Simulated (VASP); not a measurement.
Runs of VASP 6.6.1 on C. The structure is that of space group P6_3/mmc (No. 194), or close to it. The cells are those of the table. 

| cell | k mesh | smearing | gap on the mesh (eV) | pressure (GPa) |
| --- | --- | --- | --- | --- |
| a = 2.445, b = 2.445, c = 6.610 Å, angles 90.0, 90.0, 120.0°, 4 atoms | 15 × 15 × 5 | methfessel-paxton 1 eV | none | (a) |
| a = 2.445, b = 2.445, c = 6.614 Å, angles 90.0, 90.0, 120.0°, 4 atoms | 14 × 14 × 5 | fermi-dirac 0.05 eV | - | 0.4 |
| a = 2.445, b = 2.445, c = 6.610 Å, angles 90.0, 90.0, 120.0°, 4 atoms | 16 × 16 × 5 | fermi-dirac 0.05 eV | - | 0.3 |
| a = 2.445, b = 2.445, c = 6.610 Å, angles 90.0, 90.0, 120.0°, 4 atoms | 21 × 21 × 7 | fermi-dirac 0.05 eV | none | 0.3 |
| a = 2.445, b = 2.445, c = 6.610 Å, angles 90.0, 90.0, 120.0°, 4 atoms | 15 × 15 × 5 | methfessel-paxton 0.2 eV | none | 0.3 |
| a = 2.445, b = 2.445, c = 6.610 Å, angles 90.0, 90.0, 120.0°, 4 atoms | 15 × 15 × 5 | methfessel-paxton 0.03 eV | none | 0.3 |

Alike in all rows: task single point; level LDA; potentials or basis VASP PAW LDA potentials, release 64 (C); no spin polarisation; cutoff (eV) 600.

**Question.** Estimate the missing entries.

**Answer.** (a) 0.2.

Caveats: so wide a smearing shifts energies and pressures (at least some runs).

A gap of «none» marks levels without a gap at the run's occupations.

Cost: 6 timed runs behind this (LDA single point; inputs of 4 atoms) took 18 to 43 s of wall time each (median 20 s), on one MPI rank of AMD EPYC 9R45 (Zen 5) or Intel Xeon 8481C. Launch command: `mpirun -np 1 vasp_std > vasp.out`. The hosts were shared with other jobs.
